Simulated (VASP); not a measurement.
Set up this calculation in VASP 6.6.1, as the native input.

* Task: single point
* Functional: PBE
* Dispersion: D3(BJ)
* Potentials or basis: VASP PAW PBE potentials, release 64 (S, Ta_pv)
* Cutoff: 400 eV
* k mesh: 12 × 12 × 1
* Occupations: gaussian, width 0.1 eV
* Spin: no spin polarisation
* Dipole correction: yes
* Further INCAR settings: ALGO = Normal; EDIFF = 1e-06; NBANDS = 32; NELMDL = -8

The structure of TaS2 lies in POSCAR:

```
TaS2
1.0
    3.3435339237      0.0000000000      0.0000000000
   -1.6717669619      2.8955853164      0.0000000000
    0.0000000000      0.0000000000     23.6702361997
S Ta
4 2
Direct
    0.6666666667      0.3333333333      0.1901121713
    0.3333333333      0.6666666667      0.3204496160
    0.3333333333      0.6666666667      0.5207011031
    0.0000000000      1.0000000000      0.6510385477
    0.0000000000      0.0000000000      0.2552808936
   -0.3333333333      0.3333333333      0.5858698254
```

The input as run:

INCAR

```
PREC = Accurate
ENCUT = 400
EDIFF = 1E-6
ISMEAR = 0
SIGMA = 0.1
LREAL = False
LASPH = True
NELM = 120
ALGO = Normal
ISIF = 2
LWAVE = False
LCHARG = False
LDIPOL = True
IDIPOL = 3
DIPOL = 0.5 0.5 0.421
GGA = PE
IVDW = 12
NBANDS = 32
GGA_COMPAT = False
NELMDL = -8
```

KPOINTS

```
regular mesh
0
Gamma
  12 12 1
```

Potentials or basis: VASP PAW PBE potentials, release 64 (S, Ta_pv).

The run is started by

```console
$ cat potpaw_PBE.64/S/POTCAR potpaw_PBE.64/Ta_pv/POTCAR > POTCAR
$ mpirun -np 1 vasp_std > vasp.out
```

Results of the run:

```
Largest force              : 0.029 eV/Å
Band gap on the k mesh     : zero (bands 23 and 24 overlap by 2.63 eV)
Dispersion energy per atom : -0.302 eV
```

Caveat: spin-orbit coupling is left out, which moves the levels of the heavy elements.

It took 3.9 min on 1 thread of Intel(R) Xeon(R) Processor (Emerald Rapids), on a shared host, peak memory 0.32 GiB.
